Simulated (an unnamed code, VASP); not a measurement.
CoO in VASP and in the unnamed code

The input INCAR:

```
  PREC = Accurate
  ENCUT = 520
  EDIFF = 1E-8
  ISMEAR = -1
  SIGMA = 0.05
  LREAL = F
  LASPH = T
  NELM = 150
  ALGO = Normal
  ISIF = 2
  LWAVE = F
  LCHARG = F
  ISPIN = 2
  MAGMOM = 2 0
  LORBIT = 11
  LMAXMIX = 4
  GGA = PS
  LEFG = T
  NBANDS = 18
```

KPOINTS

```
regular mesh
0
Gamma
  13 13 13
```

POSCAR

```
CoO
1.0
    0.0000000000      2.2495572983      2.2495572983
    2.2495572983      0.0000000000      2.2495572983
    2.2495572983      2.2495572983      0.0000000000
Co O
1 1
Direct
    0.0000000000      0.0000000000      0.0000000000
    0.2500000000      0.2500000000      0.2500000000
```

Input for the unnamed code:

```yaml
crystal:
  lattice:
    - [0.0, 2.2495572983, 2.2495572983]
    - [2.2495572983, 0.0, 2.2495572983]
    - [2.2495572983, 2.2495572983, 0.0]
  atoms:
    - { symbol: Co, position: [0.0, 0.0, 0.0], spin: 2.0 }
    - { symbol: O, position: [0.25, 0.25, 0.25] }
magnetization:
  spin_polarized: true
kpoints:
  mp_grid: { grid: [13, 13, 13] }
  band_path:
    path:
      - [0.0, 0.0, 0.0]
      - [-0.5, -0.5, 0.0]
      - [-0.375, -0.375, 0.25]
      - [-0.375, 0.0, 0.375]
      - [0.0, 0.0, 0.0]
      - [0.0, 0.0, 0.5]
      - [-0.5, -0.25, 0.25]
      - [-0.5, -0.5, 0.0]
    npoints: 5
scf:
  occupations: { method: fermi_dirac, width: 0.05 }
hamiltonian:
  xc: pbesol
  pseudopotentials: { kind: paw }
output:
  forces: true
  stress: true
  eigenvalues: true
  efg: { contact_densities: true }
accuracy: high
```

Alike in both runs: task electric field gradients; functional PBEsol; k mesh 13 × 13 × 13; occupations fermi-dirac, width 0.05 eV; collinear spin.

|  | VASP | unnamed code |
| --- | --- | --- |
| version | VASP 6.6.1 | unnamed code |
| potentials or method | VASP PAW PBE potentials, release 64 (Co, O) | PAW with the unnamed code's default frozen-core files, scalar-relativistic |
| plane-wave cutoff (eV) | 520 | 420 |
| valence electrons in the cell | 15 | 23 |

The unnamed code gave:

* gap on the k mesh at the Fermi level (eV): none
* pressure (GPa): -7.9
* net moment per atom (μB): 1.39
* size of the moment on the site where the two differ most (μB): 2.24

**Question.** Which values does VASP return?

**Answer.** gap on the k mesh at the Fermi level (eV): none; pressure (GPa): -8.2; net moment per atom (μB): 1.38; size of the moment on the site where the two differ most (μB): 2.37.

VASP's potentials were made for PBE, not for PBEsol. Site moments also hang on the region over which each program counts them. A gap of «none» marks a metal or a gap that the smearing closes. The functional is the same, so the differences come from potentials, cutoffs and numerics. VASP's potentials hold 15 valence electrons a cell and the unnamed code's 23, so a difference there can come from the potentials and not from the codes.

Cost of the runs:

- unnamed code: 17 s of wall time on 1 thread (processor not recorded), started by `dft run input.yaml --threads 1 --pin off --max-ram 3072MiB --backend cpu --events-out ev --progress --plain --runs-dir out`.

Each time is that of a single run on a shared host, so it is rough. A run may also have computed things that aren't shown. The unnamed code was a development build. These times show the scale of the cost.
